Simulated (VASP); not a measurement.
# GdN (P4/nmm) in VASP: a series of runs

Runs on GdN. Level: PBE. Tasks: single point.

All numbers are computed with VASP 6.6.1; they aren't measurements. Logs are shortened: lines on timing, memory, paths and dates and some standing lists are left out, and cuts for length are marked.

## Step 1: The cell of the first run

The structure is tetragonal, space group P4/nmm (No. 129). Conventional cell: a = 4.298 Å, b = 4.298 Å, c = 3.565 Å, α = 90.00°, β = 90.00°, γ = 90.00°. Within 3.1 Å of Gd (site symmetry 4mm) lie 4 N at 2.32 Å. Within 3.1 Å of N (site symmetry -4m2) lie 4 Gd at 2.32 Å and 4 N at 3.04 Å.

## Step 2: Single point, PBE

The input, INCAR:

```
PREC = Accurate
ENCUT = 800
EDIFF = 1E-6
ISMEAR = 0
SIGMA = 0.05
LREAL = False
LASPH = True
NELM = 300
ALGO = All
ISIF = 2
LWAVE = False
LCHARG = False
GGA = PE
NBANDS = 31
GGA_COMPAT = False
LMAXMIX = 6
ISEARCH = 1
KPAR = 4
```

The input, KPOINTS:

```
regular mesh
0
Gamma
  8 8 10
```

The input, POSCAR:

```
GdN
1.0
    4.2975026518      0.0000000000      0.0000000000
    0.0000000000      4.2975026518      0.0000000000
    0.0000000000      0.0000000000      3.5650816776
Gd N
2 2
Direct
    0.5000000000      0.0000000000      0.2485409416
    0.0000000000      0.5000000000      0.7514590584
    0.0000000000      0.0000000000      0.0000000000
    0.5000000000      0.5000000000      0.0000000000
```

Potentials or basis: VASP PAW PBE potentials, release 64 (Gd, N).

Launch:

```
$ cat potpaw_PBE.64/Gd/POTCAR potpaw_PBE.64/N/POTCAR > POTCAR
$ mpirun -np 4 vasp_std > vasp.out
```

OUTCAR:

```text
PREC = Accurate
   ENCUT = 800
   EDIFF = 1E-6
   ISMEAR = 0
   LREAL = False
   LASPH = True
   NELM = 300
   ISIF = 2
   GGA = PE

 ion  position               nearest neighbor table
   1  0.500  0.000  0.249-   3 2.32   4 2.32   4 2.32   3 2.32   2 3.52   2 3.52   2 3.52   2 3.52
                             2 3.53   2 3.53   2 3.53   2 3.53
   2  0.000  0.500  0.751-   3 2.32   4 2.32   3 2.32   4 2.32   1 3.52   1 3.52   1 3.52   1 3.52
                             1 3.53   1 3.53   1 3.53   1 3.53
   3  0.000  0.000  0.000-   1 2.32   2 2.32   2 2.32   1 2.32
   4  0.500  0.500  0.000-   1 2.32   2 2.32   1 2.32   2 2.32

  LATTYP: Found a simple tetragonal cell.
 ALAT       =     4.2975026518
 C/A-ratio  =     0.8295705591

  Lattice vectors:

 A1 = (   4.2975026518,   0.0000000000,   0.0000000000)
 A2 = (   0.0000000000,   4.2975026518,   0.0000000000)
 A3 = (   0.0000000000,   0.0000000000,   3.5650816776)

Analysis of symmetry for initial positions (statically):
=====================================================================
 Subroutine PRICEL returns:
 Original cell was already a primitive cell.

 Routine SETGRP: Setting up the symmetry group for a
 simple tetragonal supercell.

 Subroutine GETGRP returns: Found 16 space group operations
 (whereof  8 operations were pure point group operations)
 out of a pool of 16 trial point group operations.

The static configuration has the point symmetry D_2d.
 The point group associated with its full space group is D_4h.

Analysis of symmetry for dynamics (positions and initial velocities):
=====================================================================
 Subroutine PRICEL returns:
 Original cell was already a primitive cell.

 Routine SETGRP: Setting up the symmetry group for a
 simple tetragonal supercell.

 Subroutine GETGRP returns: Found 16 space group operations
 (whereof  8 operations were pure point group operations)
 out of a pool of 16 trial point group operations.

The dynamic configuration has the point symmetry D_2d.
 The point group associated with its full space group is D_4h.

 Subroutine INISYM returns: Found 16 space group operations
 (whereof  8 operations are pure point group operations),
 and found     1 'primitive' translations

----------------------------------------------------------------------------------------

                                     Primitive cell

  volume of cell :      65.8418

  direct lattice vectors                    reciprocal lattice vectors
     4.297502652  0.000000000  0.000000000     0.232693283  0.000000000  0.000000000
     0.000000000  4.297502652  0.000000000     0.000000000  0.232693283  0.000000000
     0.000000000  0.000000000  3.565081678     0.000000000  0.000000000  0.280498482

  length of vectors
     4.297502652  4.297502652  3.565081678     0.232693283  0.232693283  0.280498482

  position of ions in fractional coordinates (direct lattice)
     0.500000000  0.000000000  0.248540942
     0.000000000  0.500000000  0.751459058
     0.000000000  0.000000000  0.000000000
     0.500000000  0.500000000  0.000000000

  ion indices of the primitive-cell ions
   primitive index   ion index
                 1           1
                 2           2
                 3           3
                 4           4

----------------------------------------------------------------------------------------

 KPOINTS: regular mesh

Automatic generation of k-mesh.
 Grid dimensions read from file:
 generate k-points for:    8    8   10

 Generating k-lattice:

  Cartesian coordinates                     Fractional coordinates (reciprocal lattice)
     0.029086660  0.000000000  0.000000000     0.125000000  0.000000000  0.000000000
     0.000000000  0.029086660  0.000000000     0.000000000  0.125000000  0.000000000
     0.000000000  0.000000000  0.028049848     0.000000000  0.000000000  0.100000000

  Length of vectors
     0.029086660  0.029086660  0.028049848

  Shift w.r.t. Gamma in fractional coordinates (k-lattice)
     0.000000000  0.000000000  0.000000000

 Subroutine IBZKPT returns following result:
 ===========================================

 Found     90 irreducible k-points:

 Following reciprocal coordinates:
            Coordinates               Weight
  0.000000  0.000000  0.000000      1.000000
  0.125000  0.000000  0.000000      4.000000
  0.250000  0.000000  0.000000      4.000000
  0.375000  0.000000  0.000000      4.000000
  0.500000  0.000000  0.000000      2.000000
  0.125000  0.125000  0.000000      4.000000
[... 16 lines left out ...]
  0.375000  0.125000  0.100000     16.000000
  0.500000  0.125000  0.100000      8.000000
 [... further k-points ...]
   k-points           NKPTS =     90   k-points in BZ     NKDIM =     90   number of bands    NBANDS=     31
   number of dos      NEDOS =    301   number of ions     NIONS =      4
   total plane-waves  NPLWV =  57600
   dimension x,y,z NGX =    40 NGY =   40 NGZ =   36
   dimension x,y,z NGXF=    80 NGYF=   80 NGZF=   72
   ions per type =               2   2
   NGX,Y,Z   is equivalent  to a cutoff of  15.47, 15.47, 16.79 a.u.
   NGXF,Y,Z  is equivalent  to a cutoff of  30.95, 30.95, 33.57 a.u.
 SYSTEM =  unknown system
   PREC   = accura    normal or accurate (medium, high low for compatibility)
   ISTART =      0    job   : 0-new  1-cont  2-samecut
   ICHARG =      2    charge: 1-file 2-atom 10-const
   ISPIN  =      1    spin polarized calculation?
   LNONCOLLINEAR =      F non collinear calculations
   LSORBIT =      F    spin-orbit coupling
   LASPH  =      T    aspherical Exc in radial PAW
   ENCUT  =  800.0 eV  58.80 Ry    7.67 a.u.   9.91  9.91  8.22*2*pi/ulx,y,z
   NELM   =    300;   NELMIN=  2; NELMDL= -5     # of ELM steps
   EDIFF  = 0.1E-05   stopping-criterion for ELM
   LREAL  =      F    real-space projection
   EDIFFG = 0.1E-04   stopping-criterion for IOM
   NSW    =      0    number of steps for IOM
   IBRION =     -1    ionic relax: 0-MD 1-quasi-New 2-CG
   NFREE  =      0    steps in history (QN), initial steepest desc. (CG)
   ISIF   =      2    stress and relaxation
   ISYM   =      2    0-nonsym 1-usesym 2-fastsym
   POTIM  = 0.5000    time-step for ionic-motion
   TEBEG  =    0.0;   TEEND  =   0.0 temperature during run
   PSTRESS=    0.0 pullay stress
   NELECT =      46.0000    total number of electrons
   NUPDOWN=      -1.0000    fix difference up-down
   EMIN   =  10.00;   EMAX   =-10.00  energy-range for DOS
   EFERMI =   0.00;   METHOD = LEGACY
   ISMEAR =     0;   SIGMA  =   0.05  broadening in eV -4-tet -1-fermi 0-gaus
   EFERMI_NEDOS =   21; number of points for ismear=-14 and -15
   IALGO  =     58    algorithm
   IMIX   =      4    mixing-type and parameters
     AMIX     =   0.40;   BMIX     =  1.00
     AMIX_MAG =   1.60;   BMIX_MAG =  1.00
  volume/ion in A,a.u.               =      16.46       111.08
  Fermi-wavevector in a.u.,A,eV,Ry     =   1.452647  2.745105 28.710798  2.110184
  Thomas-Fermi vector in A             =   2.570005
   LORBIT       =      0    0 simple, 1 ext, 2 COOP (PROOUT), +10 PAW based schemes
   GGA     = PE    functional components
   LHFCALC =     F    Hartree Fock is set to
   AEXX    =    0.0000 exact exchange contribution
   IVDW    =     0    specifies the selected vdW correction
   LEPSILON=     F    determine dielectric tensor
   LRPA    =     F    only Hartree local field effects (RPA)
 non-spin polarized calculation
 Gauss-broadening in eV      SIGMA  =   0.05
  energy-cutoff  :      800.00
  volume of cell :       65.84
 maximum number of plane-waves:      3409
 NGX is ok and might be reduce to    40

 number of electron      46.0000003 magnetization

 Free energy of the ion-electron system (eV)
  ---------------------------------------------------
  ext. energy  EPLUGINS =         0.00000000
  ---------------------------------------------------
  free energy    TOTEN  =       -29.93139465 eV

  energy without entropy =      -29.87388192  energy(sigma->0) =      -29.90263829

 E-fermi :   3.6531     XC(G=0): -11.1810

 val. band max:        3.6519912958   @ k =   0.3750   0.2500   0.2000
 cond. band min:       3.6530783354   @ k =   0.2500   0.0000   0.0000
 fundamental gap:      0.0010870396
 Fermi energy:         3.6531298023

 k-point     1 :       0.0000    0.0000    0.0000
  band No.  band energies     occupation
      1     -38.1121      2.00000
      2     -37.9615      2.00000
      3     -16.4532      2.00000
      4     -16.4532      2.00000
      5     -16.2472      2.00000
      6     -15.7196      2.00000
[... 23 lines left out ...]
     30       4.4832      0.00000
     31       4.9285      0.00000

 k-point     2 :       0.1250    0.0000    0.0000
  band No.  band energies     occupation
      1     -38.1058      2.00000
      2     -37.9667      2.00000
      3     -16.4785      2.00000
      4     -16.4258      2.00000
      5     -16.2408      2.00000
      6     -15.7922      2.00000
[... 23 lines left out ...]
     30       4.2933      0.00000
     31       5.3430      0.00000

 k-point     3 :       0.2500    0.0000    0.0000
  band No.  band energies     occupation
      1     -38.0882      2.00000
      2     -37.9817      2.00000
      3     -16.5281      2.00000
      4     -16.3475      2.00000
      5     -16.2525      2.00000
      6     -15.9313      2.00000
[... 23 lines left out ...]
     30       4.1979      0.00000
     31       5.6974      0.00000

 k-point     4 :       0.3750    0.0000    0.0000
  band No.  band energies     occupation
      1     -38.0624      2.00000
      2     -38.0048      2.00000
      3     -16.5462      2.00000
      4     -16.3612      2.00000
      5     -16.2297      2.00000
      6     -15.9658      2.00000
[... 635 lines left out ...]
     30       4.4108      0.00000
     31       5.9539      0.00000

 k-point    23 :       0.3750    0.1250    0.1000
  band No.  band energies     occupation
      1     -38.0555      2.00000
      2     -38.0047      2.00000
      3     -16.6741      2.00000
      4     -16.5146      2.00000
      5     -16.1492      2.00000
      6     -15.9817      2.00000
[... 23 lines left out ...]
     30       4.2994      0.00000
     31       6.0142      0.00000

 k-point    24 :       0.5000    0.1250    0.1000
  band No.  band energies     occupation
      1     -38.0295      2.00000
      2     -38.0295      2.00000
      3     -16.6376      2.00000
      4     -16.6376      2.00000
      5     -16.0357      2.00000
      6     -16.0357      2.00000
[... 23 lines left out ...]
     30       4.0963      0.00000
     31       5.9929      0.00000

 [... further k-points ...]

------------------------ aborting loop because EDIFF is reached ----------------------------------------

  FORCE on cell =-STRESS in cart. coord.  units (eV):
  Direction    XX          YY          ZZ          XY          YZ          ZX
  --------------------------------------------------------------------------------------
  -------------------------------------------------------------------------------------
  Total       -3.1762818     -3.1762818     -1.0574024     -0.0000000      0.0000000      0.0000000
  in kB      -77.2908031    -77.2908031    -25.7305511     -0.0000000      0.0000000      0.0000000
  external PRESSURE =     -60.1040524 kB  Pullay stress =       0.0000000 kB

 VOLUME and BASIS-vectors are now :
 -----------------------------------------------------------------------------
  energy-cutoff  :      800.00
  volume of cell :       65.84
      direct lattice vectors                 reciprocal lattice vectors
     4.297502652  0.000000000  0.000000000     0.232693283  0.000000000  0.000000000
     0.000000000  4.297502652  0.000000000     0.000000000  0.232693283  0.000000000
     0.000000000  0.000000000  3.565081678     0.000000000  0.000000000  0.280498482

 POSITION                                       TOTAL-FORCE (eV/Angst)
 -----------------------------------------------------------------------------------
      2.14875      0.00000      0.88607         0.000000      0.000000     -0.054287
      0.00000      2.14875      2.67901         0.000000     -0.000000      0.054287
      0.00000      0.00000      0.00000         0.000000      0.000000      0.000000
      2.14875      2.14875      0.00000         0.000000     -0.000000      0.000000
 -----------------------------------------------------------------------------------
    total drift:                                0.000000      0.000000      0.000000

  FREE ENERGIE OF THE ION-ELECTRON SYSTEM (eV)
  ---------------------------------------------------
  free  energy   TOTEN  =       -29.9313946521 eV

  energy  without entropy=      -29.8738847340  energy(sigma->0) =      -29.90263969
```

Run time: 14 min. Hardware: 4 MPI ranks of AMD EPYC 7R43 (Zen 3), shared host; peak memory 0.73 GiB.

Results:

```
Free energy            : -29.9314 eV
Pressure               : -6.0 GPa
Largest force          : 0.054 eV/Å
Band gap on the k mesh : zero (bands 23 and 24 overlap by 0.12 eV)
```

Forces on the atoms (eV/Å):
```
Gd   0.000  0.000 -0.054
Gd   0.000  0.000  0.054
N    0.000  0.000  0.000
N    0.000  0.000  0.000
```

Stress tensor (GPa, compression positive):
```
-7.73  0.00  0.00
 0.00 -7.73  0.00
 0.00  0.00 -2.57
```

Levels at points of the mesh, in eV from the Fermi level:
| k point | band 19 | band 20 | band 21 | band 22 | band 23 | band 24 | band 25 | band 26 | band 27 | band 28 |
| --- | --- | --- | --- | --- | --- | --- | --- | --- | --- | --- |
| (0.00, 0.00, 0.00) | -0.15 | -0.15 | -0.12 | -0.10 | -0.10 | -0.09 | -0.07 | 0.09 | 0.16 | 0.16 |
| (0.50, 0.00, 0.00) | -0.18 | -0.18 | -0.14 | -0.14 | -0.06 | -0.06 | 0.15 | 0.15 | 0.22 | 0.22 |
| (0.50, 0.50, 0.00) | -0.13 | -0.13 | -0.07 | -0.07 | 0.03 | 0.03 | 0.13 | 0.13 | 0.27 | 0.27 |
| (0.00, 0.00, 0.50) | -0.27 | -0.22 | -0.08 | -0.08 | 0.01 | 0.07 | 0.07 | 0.13 | 0.13 | 0.15 |
| (0.50, 0.00, 0.50) | -0.24 | -0.24 | -0.02 | -0.02 | 0.01 | 0.01 | 0.13 | 0.13 | 0.16 | 0.16 |
| (0.50, 0.50, 0.50) | -0.12 | -0.12 | -0.04 | -0.04 | 0.01 | 0.01 | 0.11 | 0.11 | 0.20 | 0.20 |

Caveat: the stress differs along the axes, from -8 to -3 GPa; spin-orbit coupling is left out, which moves the levels of the heavy elements; the run has no spin polarisation; semilocal functionals describe open f shells poorly, which spoils levels, moments and volumes.

## Step 3: Single point, PBE, collinear spin, antiferromagnetic start

The input, INCAR:

```
ALGO     = Normal         # electronic algorithm
EDIFF    = 1E-6           # SCF threshold, eV
ENCUT    = 520            # plane-wave cutoff, eV
GGA      = PE             # functional
ISIF     = 2              # what is computed and relaxed
ISMEAR   = 0              # smearing method
ISPIN    = 2              # spin polarisation
LASPH    = True           # aspherical terms in the spheres
LCHARG   = True           # write CHGCAR
LELF     = True           # ELF
LMAXMIX  = 6              # l up to which the mixer works
LORBIT   = 11             # projections on sites
LREAL    = False          # projectors in reciprocal space
LVHAR    = True         
LWAVE    = False          # write WAVECAR
MAGMOM   = 7.43 -7.43 0 0 # initial moments
NBANDS   = 35             # bands
NELM     = 150            # most SCF steps
PREC     = Accurate       # precision mode
SIGMA    = 0.05           # smearing width, eV
```

The input, KPOINTS:

```
k-points
0
Gamma
  8 8 10
```

The input, POSCAR:

```
GdN
1.0
    4.2935180624      0.0000000000      0.0000000000
    0.0000000000      4.2935180624      0.0000000000
    0.0000000000      0.0000000000      3.5672872151
Gd N
2 2
Direct
    0.5000000000      0.0000000000      0.2486793575
    0.0000000000      0.5000000000      0.7513208202
    0.0000000000      0.0000000000     -0.0000000888
    0.5000000000      0.5000000000     -0.0000000888
```

Potentials or basis: VASP PAW PBE potentials, release 64 (Gd, N).

Launch:

```
$ cat potpaw_PBE.64/Gd/POTCAR potpaw_PBE.64/N/POTCAR > POTCAR
$ mpirun -np 1 vasp_std > vasp.out
```

Run time: 23 min. Hardware: 1 thread of Intel Xeon (Emerald Rapids), shared host; peak memory 0.44 GiB.

Results (log left out):

| Item | Value |
| --- | --- |
| Free energy | -44.9772 eV |
| Pressure | -0.1 GPa |
| Largest force | 0.017 eV/Å |
| Band gap on the k mesh | 0.90 eV (least direct gap 1.13 eV) |
| Net moment | 0.00 μB per cell |
| Site moments | Gd +6.74, -6.74; N +0.00 μB |
| Valence electrons inside the program's atomic spheres | Gd 15.31; N 3.65 |

Forces on the atoms (eV/Å):
```
Gd   0.000  0.000  0.017
Gd   0.000  0.000 -0.017
N    0.000  0.000  0.000
N    0.000  0.000  0.000
```

Stress tensor (GPa, compression positive):
```
 0.05  0.00  0.00
 0.00  0.05  0.00
 0.00  0.00 -0.30
```

Levels at points of the mesh, in eV from the valence-band top:
Spin up:
```tsv
k point	band 20	band 21	band 22	band 23	band 24	band 25	band 26	band 27
(0.00, 0.00, 0.00)	-1.82	-1.16	-0.23	-0.23	0.90	1.78	1.92	1.92
(0.50, 0.00, 0.00)	-1.57	-1.47	-1.39	-0.86	1.36	1.45	1.86	2.04
(0.50, 0.50, 0.00)	-1.60	-1.38	-0.41	-0.41	1.37	1.75	2.03	2.03
(0.00, 0.00, 0.50)	-2.55	-2.55	-1.06	-1.06	1.78	1.88	2.09	2.09
(0.50, 0.00, 0.50)	-2.47	-2.36	-1.72	-1.67	1.89	1.99	2.08	2.09
(0.50, 0.50, 0.50)	-1.94	-1.94	-1.42	-1.05	1.80	1.92	2.05	2.05
```
Spin down:
```csv
k point,band 19,band 20,band 21,band 22,band 23,band 24,band 25,band 26,band 27,band 28
"(0.00, 0.00, 0.00)",-1.82,-1.82,-1.16,-0.23,-0.23,0.90,1.78,1.92,1.92,1.98
"(0.50, 0.00, 0.00)",-2.31,-1.57,-1.47,-1.39,-0.86,1.36,1.45,1.86,2.04,2.12
"(0.50, 0.50, 0.00)",-3.13,-1.60,-1.38,-0.41,-0.41,1.37,1.75,2.03,2.03,2.13
"(0.00, 0.00, 0.50)",-2.85,-2.55,-2.55,-1.06,-1.06,1.78,1.88,2.09,2.09,2.15
"(0.50, 0.00, 0.50)",-2.50,-2.47,-2.36,-1.72,-1.67,1.89,1.99,2.08,2.09,2.15
"(0.50, 0.50, 0.50)",-2.44,-1.94,-1.94,-1.42,-1.05,1.80,1.92,2.05,2.05,2.10
```

Caveat: the antiferromagnetic order is the one typed at the start, and another may lie lower; spin-orbit coupling is left out, which moves the levels of the heavy elements; semilocal functionals describe open f shells poorly, which spoils levels, moments and volumes.
